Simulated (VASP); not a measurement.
# WC (P6_3mc) in VASP: a series of runs

WC is run at these levels: PBE; tasks: single point, relaxation of cell and atoms.

All numbers are computed with VASP 6.6.1; they aren't measurements. Logs are shortened: lines on timing, memory, paths and dates and some standing lists are left out, and cuts for length are marked.

## (1) The cell of the first run

It takes space group P6_3mc (No. 186, hexagonal). The conventional cell has a = 3.125 Å, b = 3.125 Å, c = 5.995 Å, α = 90.00°, β = 90.00°, γ = 120.00°. W (site symmetry 3m) has 4 C at 1.99 to 2.07 Å within 2.6 Å. Within 2.6 Å of C (site symmetry 3m) lie 4 W at 1.99 to 2.07 Å.

## (2) Single point, PBE

Contents of INCAR:

```
SYSTEM = WC
PREC = Accurate
ENCUT = 520
EDIFF = 1E-7
ISMEAR = 0
SIGMA = 0.1
LREAL = .False.
LASPH = .True.
NELM = 100
ALGO = Normal
ISIF = 2
LWAVE = .False.
LCHARG = .True.
GGA = PE
LELF = .True.
LVHAR = .True.
NBANDS = 26
```

Contents of KPOINTS:

```
regular mesh
0
Gamma
  18 18 8
  0 0 0
```

Contents of POSCAR:

```
WC
1.0
    3.1248690574      0.0000000000      0.0000000000
   -1.5624345287      2.7062159872      0.0000000000
    0.0000000000      0.0000000000      5.9954940925
W C
2 2
Direct
    0.3333333333      0.6666666667      0.0254830051
    0.6666666667      0.3333333333      0.5254830051
    0.3333333333      0.6666666667      0.3566169949
    0.6666666667      0.3333333333      0.8566169949
```

Potentials or basis: VASP PAW PBE potentials, release 64 (W_sv, C).

Started as:

```
cat potpaw_PBE.64/W_sv/POTCAR potpaw_PBE.64/C/POTCAR > POTCAR
mpirun -np 1 vasp_std > vasp.out
```

OUTCAR:

```text
SYSTEM = WC
   PREC = Accurate
   ENCUT = 520
   EDIFF = 1E-7
   ISMEAR = 0
   LREAL = .False.
   LASPH = .True.
   NELM = 100
   ISIF = 2
   GGA = PE

 ion  position               nearest neighbor table
   1  0.333  0.667  0.025-   3 1.99   4 2.07   4 2.07   4 2.07
   2  0.667  0.333  0.525-   4 1.99   3 2.07   3 2.07   3 2.07
   3  0.333  0.667  0.357-   1 1.99   2 2.07   2 2.07   2 2.07
   4  0.667  0.333  0.857-   2 1.99   1 2.07   1 2.07   1 2.07

  LATTYP: Found a hexagonal cell.
 ALAT       =     3.1248690574
 C/A-ratio  =     1.9186385037

  Lattice vectors:

 A1 = (   3.1248690574,   0.0000000000,   0.0000000000)
 A2 = (  -1.5624345287,   2.7062159872,   0.0000000000)
 A3 = (   0.0000000000,   0.0000000000,   5.9954940925)

Analysis of symmetry for initial positions (statically):
=====================================================================
 Subroutine PRICEL returns:
 Original cell was already a primitive cell.

 Routine SETGRP: Setting up the symmetry group for a
 hexagonal supercell.

 Subroutine GETGRP returns: Found 12 space group operations
 (whereof  6 operations were pure point group operations)
 out of a pool of 24 trial point group operations.

The static configuration has the point symmetry C_3v.
 The point group associated with its full space group is C_6v.

Analysis of symmetry for dynamics (positions and initial velocities):
=====================================================================
 Subroutine PRICEL returns:
 Original cell was already a primitive cell.

 Routine SETGRP: Setting up the symmetry group for a
 hexagonal supercell.

 Subroutine GETGRP returns: Found 12 space group operations
 (whereof  6 operations were pure point group operations)
 out of a pool of 24 trial point group operations.

The dynamic configuration has the point symmetry C_3v.
 The point group associated with its full space group is C_6v.

 Subroutine INISYM returns: Found 12 space group operations
 (whereof  6 operations are pure point group operations),
 and found     1 'primitive' translations

----------------------------------------------------------------------------------------

                                     Primitive cell

  volume of cell :      50.7013

  direct lattice vectors                    reciprocal lattice vectors
[... 83 lines left out ...]
   ISTART =      0    job   : 0-new  1-cont  2-samecut
   ICHARG =      2    charge: 1-file 2-atom 10-const
   ISPIN  =      1    spin polarized calculation?
   LNONCOLLINEAR =      F non collinear calculations
   LSORBIT =      F    spin-orbit coupling
   LASPH  =      T    aspherical Exc in radial PAW
   ENCUT  =  520.0 eV  38.22 Ry    6.18 a.u.   5.81  5.81 11.15*2*pi/ulx,y,z
   NELM   =    100;   NELMIN=  2; NELMDL= -5     # of ELM steps
   EDIFF  = 0.1E-06   stopping-criterion for ELM
   LREAL  =      F    real-space projection
   EDIFFG = 0.1E-05   stopping-criterion for IOM
   NSW    =      0    number of steps for IOM
   IBRION =     -1    ionic relax: 0-MD 1-quasi-New 2-CG
   NFREE  =      0    steps in history (QN), initial steepest desc. (CG)
   ISIF   =      2    stress and relaxation
   ISYM   =      2    0-nonsym 1-usesym 2-fastsym
   POTIM  = 0.5000    time-step for ionic-motion
   TEBEG  =    0.0;   TEEND  =   0.0 temperature during run
   PSTRESS=    0.0 pullay stress
   NELECT =      36.0000    total number of electrons
   NUPDOWN=      -1.0000    fix difference up-down
   EMIN   =  10.00;   EMAX   =-10.00  energy-range for DOS
   EFERMI =   0.00;   METHOD = LEGACY
   ISMEAR =     0;   SIGMA  =   0.10  broadening in eV -4-tet -1-fermi 0-gaus
   EFERMI_NEDOS =   21; number of points for ismear=-14 and -15
   IALGO  =     38    algorithm
   IMIX   =      4    mixing-type and parameters
     AMIX     =   0.40;   BMIX     =  1.00
     AMIX_MAG =   1.60;   BMIX_MAG =  1.00
  volume/ion in A,a.u.               =      12.68        85.54
  Fermi-wavevector in a.u.,A,eV,Ry     =   1.460503  2.759951 29.022183  2.133070
  Thomas-Fermi vector in A             =   2.576945
   LORBIT       =      0    0 simple, 1 ext, 2 COOP (PROOUT), +10 PAW based schemes
   GGA     = PE    functional components
   LHFCALC =     F    Hartree Fock is set to
   AEXX    =    0.0000 exact exchange contribution
   IVDW    =     0    specifies the selected vdW correction
   LEPSILON=     F    determine dielectric tensor
   LRPA    =     F    only Hartree local field effects (RPA)
 non-spin polarized calculation
 Gauss-broadening in eV      SIGMA  =   0.10
  energy-cutoff  :      520.00
  volume of cell :       50.70
 maximum number of plane-waves:      1382
 NGX is ok and might be reduce to    24
   NGX = 11   NGY = 11   NGZ = 23

 number of electron      36.0000000 magnetization

 Free energy of the ion-electron system (eV)
  ---------------------------------------------------
  ext. energy  EPLUGINS =         0.00000000
  ---------------------------------------------------
  free energy    TOTEN  =       -42.37578409 eV

  energy without entropy =      -42.37131350  energy(sigma->0) =      -42.37354879

 E-fermi :   8.7951     XC(G=0): -12.4780

 val. band max:        8.7926829185   @ k =   0.2222   0.0000   0.0000
 cond. band min:       8.8111478531   @ k =   0.1667   0.0000   0.2500
 fundamental gap:      0.0184649345
 Fermi energy:         8.7950893561

 k-point     1 :       0.0000    0.0000    0.0000
  band No.  band energies     occupation
      1     -65.6035      2.00000
      2     -65.5969      2.00000
      3     -30.0130      2.00000
      4     -29.8016      2.00000
      5     -29.6843      2.00000
      6     -29.6843      2.00000
[... 685 lines left out ...]
     25      14.3452      0.00000
     26      16.0084      0.00000

 [... further k-points ...]
[... 5 lines left out ...]
  --------------------------------------------------------------------------------------
  -------------------------------------------------------------------------------------
  Total        0.1893650      0.1893650      0.3020106     -0.0000000      0.0000000      0.0000000
  in kB        5.9839925      5.9839925      9.5436288     -0.0000000      0.0000000      0.0000000
  external PRESSURE =       7.1705379 kB  Pullay stress =       0.0000000 kB

 VOLUME and BASIS-vectors are now :
 -----------------------------------------------------------------------------
  energy-cutoff  :      520.00
  volume of cell :       50.70
      direct lattice vectors                 reciprocal lattice vectors
     3.124869057  0.000000000  0.000000000     0.320013409  0.184759828  0.000000000
    -1.562434529  2.706215987  0.000000000     0.000000000  0.369519656  0.000000000
     0.000000000  0.000000000  5.995494093     0.000000000  0.000000000  0.166791925

 POSITION                                       TOTAL-FORCE (eV/Angst)
 -----------------------------------------------------------------------------------
     -0.00000      1.80414      0.15278         0.000000      0.000000      0.005935
      1.56243      0.90207      3.15053        -0.000000      0.000000      0.005935
     -0.00000      1.80414      2.13810         0.000000     -0.000000     -0.005935
      1.56243      0.90207      5.13584        -0.000000      0.000000     -0.005935
 -----------------------------------------------------------------------------------
    total drift:                               -0.000000      0.000000     -0.000240

  FREE ENERGIE OF THE ION-ELECTRON SYSTEM (eV)
  ---------------------------------------------------
  free  energy   TOTEN  =       -42.3757840924 eV

  energy  without entropy=      -42.3713134972  energy(sigma->0) =      -42.37354879
```

OSZICAR:

```text
N       E                     dE             d eps       ncg     rms          rms(c)
DAV:   1     0.379411653554E+03    0.37941E+03   -0.20963E+04  9644   0.153E+03
DAV:   2    -0.299183755671E+02   -0.40933E+03   -0.39831E+03 10732   0.463E+02
DAV:   3    -0.494322417734E+02   -0.19514E+02   -0.19141E+02 11544   0.990E+01
DAV:   4    -0.497725105876E+02   -0.34027E+00   -0.33940E+00 11332   0.134E+01
DAV:   5    -0.497765260817E+02   -0.40155E-02   -0.40129E-02 11728   0.155E+00    0.426E+01
DAV:   6    -0.425411336319E+02    0.72354E+01   -0.30256E+01 11270   0.344E+01    0.954E+00
DAV:   7    -0.424149429737E+02    0.12619E+00   -0.14390E+00 10642   0.779E+00    0.761E+00
DAV:   8    -0.423805989555E+02    0.34344E-01   -0.14488E-01 10258   0.260E+00    0.103E+00
DAV:   9    -0.423756940159E+02    0.49049E-02   -0.14069E-02 10870   0.672E-01    0.165E-01
DAV:  10    -0.423757755498E+02   -0.81534E-04   -0.66607E-04 11274   0.207E-01    0.110E-01
DAV:  11    -0.423757864458E+02   -0.10896E-04   -0.68652E-05 12000   0.541E-02    0.157E-02
DAV:  12    -0.423757840735E+02    0.23722E-05   -0.13580E-05 11288   0.333E-02    0.818E-03
DAV:  13    -0.423757840924E+02   -0.18835E-07   -0.99933E-07 10906   0.768E-03
   1 F= -.42375784E+02 E0= -.42373549E+02  d E =-.447060E-02
```

It took 90 s on 1 thread of Intel Xeon Platinum 8488C (Sapphire Rapids), shared host; peak memory 0.32 GiB.

Results:

```
Free energy            : -42.3758 eV
Pressure               : 0.7 GPa
Largest force          : 0.006 eV/Å
Band gap on the k mesh : zero (band 18 reaches 9.27 eV, above the bottom of band 19 at 8.55 eV)
```

Forces on the atoms (eV/Å):
```
W    0.000  0.000  0.006
W    0.000  0.000  0.006
C    0.000  0.000 -0.006
C    0.000  0.000 -0.006
```

Stress tensor (GPa, compression positive):
```
0.60 0.00 0.00
0.00 0.60 0.00
0.00 0.00 0.95
```

Caveat: spin-orbit coupling is left out, which moves the levels of the heavy elements.

## (3) Relaxation of cell and atoms, PBE

Contents of INCAR:

```
PREC     = Accurate       # precision mode
ENCUT    = 600            # plane-wave cutoff, eV
EDIFF    = 1E-7           # SCF threshold, eV
ISMEAR   = 0              # smearing method
SIGMA    = 0.1            # smearing width, eV
LREAL    = False          # projectors in reciprocal space
LASPH    = True           # aspherical terms in the spheres
NELM     = 100            # most SCF steps
ALGO     = Normal         # electronic algorithm
ISIF     = 3              # what is computed and relaxed
LWAVE    = False          # write WAVECAR
LCHARG   = False          # write CHGCAR
GGA      = PE             # functional
IBRION   = 2              # ionic algorithm
NSW      = 100            # ionic steps
EDIFFG   = -0.01          # ionic threshold
```

Contents of KPOINTS:

```
Automatic mesh
0
Gamma
  18 18 8
```

Contents of POSCAR:

```
WC
1.0
    3.1337655767      0.0000000000      0.0000000000
   -1.5668827883      2.7139205989      0.0000000000
    0.0000000000      0.0000000000      5.9675522911
W C
2 2
Direct
    0.3333333333      0.6666666667      0.0243277502
    0.6666666667      0.3333333333      0.5243277502
    0.3333333333      0.6666666667      0.3577722498
    0.6666666667      0.3333333333      0.8577722498
```

Potentials or basis: VASP PAW PBE potentials, release 64 (W_sv, C).

Started as:

```
cat potpaw_PBE.64/W_sv/POTCAR potpaw_PBE.64/C/POTCAR > POTCAR
mpirun -np 1 vasp_std > vasp.out
```

It took 11 min on 1 thread of AMD EPYC 9R45 (Zen 5), shared host; peak memory 0.33 GiB.

The run converged. Its results:

* Free energy: -42.3780 eV
* Relaxed volume: 12.70 Å³/atom
* Relaxed cell: a = 3.126 Å, b = 3.126 Å, c = 6.003 Å, α = 90.00°, β = 90.00°, γ = 120.00°
* Space group after relaxing (to 0.05 Å): P6_3mc (No. 186)
* Energy gained by relaxing: 0.8 meV/atom
* Ionic steps: 8
* Pressure after relaxing: 0.0 GPa
* Band gap on the k mesh: zero (band 18 reaches 9.24 eV, above the bottom of band 19 at 8.53 eV)

The path:
```tsv
step	energy change (eV)	largest force (eV/Å)	pressure (GPa)	volume (Å³)
1	0.0000	0.1558	0.87	50.75
2	0.0008	0.1242	-2.08	51.26
3	-0.0018	0.0272	-0.50	50.98
4	-0.0031	0.0036	-0.07	50.85
5	-0.0031	0.0142	0.07	50.80
6	-0.0031	0.0150	0.08	50.80
7	-0.0031	0.0310	-0.18	50.84
8	-0.0032	0.0009	0.01	50.81
```

Final structure:
```
W C
1.0
     3.12623    0.00000    0.00000
    -1.56312    2.70740    0.00000
     0.00000    0.00000    6.00312
W C
2 2
Direct
  0.33333 0.66667 0.02557
  0.66667 0.33333 0.52557
  0.33333 0.66667 0.35653
  0.66667 0.33333 0.85653
```

Levels at points of the mesh, in eV from the Fermi level:
| k point | band 14 | band 15 | band 16 | band 17 | band 18 | band 19 | band 20 | band 21 | band 22 |
| --- | --- | --- | --- | --- | --- | --- | --- | --- | --- |
| (0.00, 0.00, 0.00) | -4.31 | -3.52 | -3.52 | -0.34 | -0.34 | 0.19 | 1.33 | 1.33 | 2.40 |
| (0.50, 0.00, 0.00) | -4.38 | -3.44 | -1.91 | -1.90 | -0.14 | 1.62 | 2.13 | 2.46 | 2.78 |
| (0.00, 0.00, 0.50) | -3.98 | -3.98 | -3.98 | 0.48 | 0.48 | 0.48 | 0.48 | 2.34 | 2.34 |
| (0.50, 0.00, 0.50) | -4.13 | -3.41 | -3.41 | -0.57 | -0.57 | 2.15 | 2.15 | 2.42 | 2.42 |

Caveat: spin-orbit coupling is left out, which moves the levels of the heavy elements.
